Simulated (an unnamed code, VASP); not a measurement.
# B3As5 in VASP and in the unnamed code

INCAR

```
ALGO = Normal
EDIFF = 1E-6
ENCUT = 500
GGA = PE
GGA_COMPAT = False
ISIF = 2
ISMEAR = 0
LASPH = True
LCHARG = False
LREAL = False
LWAVE = False
NBANDS = 27
NELM = 120
PREC = Accurate
SIGMA = 0.1
```

KPOINTS

```
k-points
0
Gamma
  6 6 2
```

Contents of POSCAR:

```
B3As5
1.0
    3.4671705439      0.0000000000      0.0000000000
   -1.7335852720      3.0026577703      0.0000000000
    0.0000000000      0.0000000000     12.3721857700
B As
3 5
Direct
    0.0000000000      0.0000000000      0.4787242620
    0.3333333333      0.6666666667      0.0321382383
    0.6666666667      0.3333333333      0.2558185965
    0.6666666667      0.3333333333      0.4246359602
    0.0000000000      0.0000000000      0.9760323112
    0.3333333333      0.6666666667      0.2011396646
    0.0000000000      0.0000000000      0.6480665532
    0.3333333333      0.6666666667      0.7649444140
```

Input for the unnamed code:

```yaml
crystal:
  lattice:
    - [3.4671705439, 0.0, 0.0]
    - [-1.733585272, 3.0026577703, 0.0]
    - [0.0, 0.0, 12.37218577]
  atoms:
    - { symbol: B, position: [0.0, 0.0, 0.478724262] }
    - { symbol: B, position: [0.3333333333, 0.6666666667, 0.0321382383] }
    - { symbol: B, position: [0.6666666667, 0.3333333333, 0.2558185965] }
    - { symbol: As, position: [0.6666666667, 0.3333333333, 0.4246359602] }
    - { symbol: As, position: [0.0, 0.0, 0.9760323112] }
    - { symbol: As, position: [0.3333333333, 0.6666666667, 0.2011396646] }
    - { symbol: As, position: [0.0, 0.0, 0.6480665532] }
    - { symbol: As, position: [0.3333333333, 0.6666666667, 0.764944414] }
basis:
  ecutwfc: 420
kpoints:
  mp_grid: { grid: [6, 6, 2] }
hamiltonian:
  xc: pbe
scf:
  occupations: { method: gaussian, width: 0.1 }
  lower_state_search: "off"
output:
  forces: true
  stress: true
  eigenvalues: true
```

Alike in both runs: task single point; functional PBE; k mesh 6 × 6 × 2; occupations gaussian, width 0.1 eV; no spin polarisation.

|  | VASP | unnamed code |
| --- | --- | --- |
| version | VASP 6.6.1 | unnamed code |
| potentials or method | VASP PAW PBE potentials, release 64 (B, As) | scalar-relativistic, plane waves, PAW |
| plane-wave cutoff (eV) | 500 | 420 |
| valence electrons in the cell | 34 | 84 |

VASP gave:

| Quantity | Value |
| --- | --- |
| gap on the k mesh at the Fermi level (eV) | none |
| pressure (GPa) | 0.2 |
| traceless stress, the component that is largest in VASP (GPa) | 0.53 |
| rms of the force components (eV/Å) | 0.042 |

Task: Which values does the unnamed code return?

Result: gap on the k mesh at the Fermi level (eV): none; pressure (GPa): -0.3; traceless stress, the component that is largest in VASP (GPa): 0.50; rms of the force components (eV/Å): 0.025.

Atom by atom the forces differ by 0.019 eV/Å (rms over components). A gap of «none» marks a metal or a gap that the smearing closes. VASP's potentials hold 34 valence electrons a cell and the unnamed code's 84, so a difference there can come from the potentials and not from the codes.

Time and hardware:

|  | VASP | unnamed code |
| --- | --- | --- |
| wall time | not given | 3.6 s |
| run on | 1 core | 1 thread |
| processor | Intel Xeon 8259CL | Intel Xeon 6975P-C (Granite Rapids) |
| launch command | `mpirun -np 1 vasp_std > vasp.out` | `dft run input.yaml --threads 1 --pin off --max-ram 2560MiB --backend cpu --events-out ev --progress --plain --runs-dir out` |

Each run was timed once on a host shared with other jobs, which can slow it. A run may also have computed things that aren't shown. The unnamed code was a development build.
